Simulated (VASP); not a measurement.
Runs of VASP 6.6.1 on BAs. The structure is that of space group F-43m (No. 216), or close to it. The cells are those of the table. 

| cell | k mesh | smearing | gap on the mesh (eV) | pressure (GPa) |
| --- | --- | --- | --- | --- |
| a = 3.434 Å, angles 60.0°, 2 atoms | 10 × 10 × 10 | gaussian 0.02 eV | 1.23 | (c) |
| a = 3.401 Å, angles 60.0°, 2 atoms | 12 × 12 × 12 | gaussian 0.01 eV | 1.20 | 0.6 |
| a = 3.331 Å, angles 60.0°, 2 atoms | 10 × 10 × 10 | gaussian 0.02 eV | (b) | 10.1 |
| a = 3.423 Å, angles 60.0°, 2 atoms | 10 × 10 × 10 | gaussian 0.01 eV | 1.22 | (a) |

Alike in all rows: level PBE; potentials or basis VASP PAW PBE potentials, release 64 (B, As); no spin polarisation; cutoff (eV) 500.

Question: Fill in the values left out.

Answer: (a) -1.9; (b) 1.13; (c) -3.1.

Caveats: the cell stands under tension (at least some runs); the cell stands under pressure (at least some runs).

A k mesh can miss the band edges, and the runs leave out spin-orbit coupling on As.

Timing: 4 timed runs behind this (PBE single point; inputs of 2 atoms) took 9.9 to 30 s of wall time each, on one MPI rank of Intel Xeon (Emerald Rapids) or Intel Xeon 8481C. Launch command: `mpirun -np 1 vasp_std > vasp.out`. The hosts were shared with other jobs.
